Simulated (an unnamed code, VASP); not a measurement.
# Na3Ti2O: VASP beside the unnamed code

Contents of INCAR:

```
SYSTEM = Na3Ti2O
PREC = Accurate
ENCUT = 600
EDIFF = 1E-7
ISMEAR = 0
SIGMA = 0.1
LREAL = .False.
LASPH = .True.
NELM = 150
ALGO = Normal
ISIF = 3
LWAVE = .False.
LCHARG = .False.
ISPIN = 2
MAGMOM = 0 0 0 1 1 0
LORBIT = 11
LMAXMIX = 4
GGA = PE
IBRION = 2
NSW = 90
EDIFFG = -0.04
```

KPOINTS

```
regular mesh
0
Gamma
  6 6 2
  0 0 0
```

POSCAR

```
Na3Ti2O
1.0
    3.1452692800      0.0000000000      0.0000000000
    0.0000000000      3.1452692800      0.0000000000
    0.0000000000      0.0000000000      9.4034374600
Na Ti O
3 2 1
Direct
    0.5000000000      0.5000000000      0.1837450000
    0.5000000000      0.5000000000      0.5000000000
    0.5000000000      0.5000000000      0.8162550000
    0.0000000000      0.0000000000      0.3342649900
    0.0000000000      0.0000000000      0.6657350100
    0.0000000000      0.0000000000      0.0000000000
```

Input for the unnamed code:

```yaml
crystal:
  lattice:
    - [3.14526928, 0.0, 0.0]
    - [0.0, 3.14526928, 0.0]
    - [0.0, 0.0, 9.40343746]
  atoms:
    - { symbol: Na, position: [0.5, 0.5, 0.183745] }
    - { symbol: Na, position: [0.5, 0.5, 0.5] }
    - { symbol: Na, position: [0.5, 0.5, 0.816255] }
    - { symbol: Ti, position: [0.0, 0.0, 0.33426499], spin: 1.0 }
    - { symbol: Ti, position: [0.0, 0.0, 0.66573501], spin: 1.0 }
    - { symbol: O, position: [0.0, 0.0, 0.0] }
basis:
  ecutwfc: 420
kpoints:
  mp_grid: { grid: [6, 6, 2] }
hamiltonian:
  xc: pbe
scf:
  occupations: { method: gaussian, width: 0.1 }
  lower_state_search: "off"
output:
  forces: true
  stress: true
  eigenvalues: true
  populations: true
magnetization:
  spin_polarized: true
relax:
  adjacent_minimum: "off"
  f_tol: 0.04
  max_steps: 70
  cell: { stress_tol: 0.4 }
```

Change from the starting cell: species swapped into the Al3Ni2Pt type (P4/mmm, No. 123).

Alike in both runs: task relaxation of cell and atoms; functional PBE; k mesh 6 × 6 × 2; occupations gaussian, width 0.1 eV; collinear spin.

|  | VASP | unnamed code |
| --- | --- | --- |
| version | VASP 6.6.1 | unnamed code |
| potentials or method | VASP PAW PBE potentials, release 64 (Na_pv, Ti_sv, O) | scalar-relativistic, plane waves, PAW |
| plane-wave cutoff (eV) | 600 | 420 |
| valence electrons in the cell | 51 | 57 |

The unnamed code gave:

| Item | Value |
| --- | --- |
| gap on the k mesh at the Fermi level, each at its own relaxed structure (eV) | none |
| net moment per atom (μB) | 0.49 |
| size of the moment on the site where the two differ most (μB) | 0.91 |
| relaxed volume (Å³/atom) | 19.27 |
| relaxed length of the cell vector where the two differ most in proportion (Å) | 14.747 |

**Question.** What did VASP give for the same quantities?

**Answer.** gap on the k mesh at the Fermi level, each at its own relaxed structure (eV): none; net moment per atom (μB): 0.00; size of the moment on the site where the two differ most (μB): 0.00; relaxed volume (Å³/atom): 23.27; relaxed length of the cell vector where the two differ most in proportion (Å): 8.599.

The net moments are unlike, so the other rows may belong to different states. Site moments also hang on the region over which each program counts them. A gap of «none» marks a metal or a gap that the smearing closes. VASP's potentials hold 51 valence electrons a cell and the unnamed code's 57, so a difference there can come from the potentials and not from the codes. The unnamed code's warnings: cell relax basis refresh.

Noted on VASP's run: the volume moved by over 15 %.

Run times:

- unnamed code: 5.1 min of wall time on 1 thread of an Arm Neoverse V2, started by `dft run input.yaml --threads 1 --pin off --max-ram 2560MiB --backend cpu --events-out ev --progress --plain --runs-dir out`.

Each time is that of a single run on a shared host, so it is rough. The unnamed code's time covers its whole relaxation, of 25 steps. The unnamed code was a development build. These times show the scale of the cost.
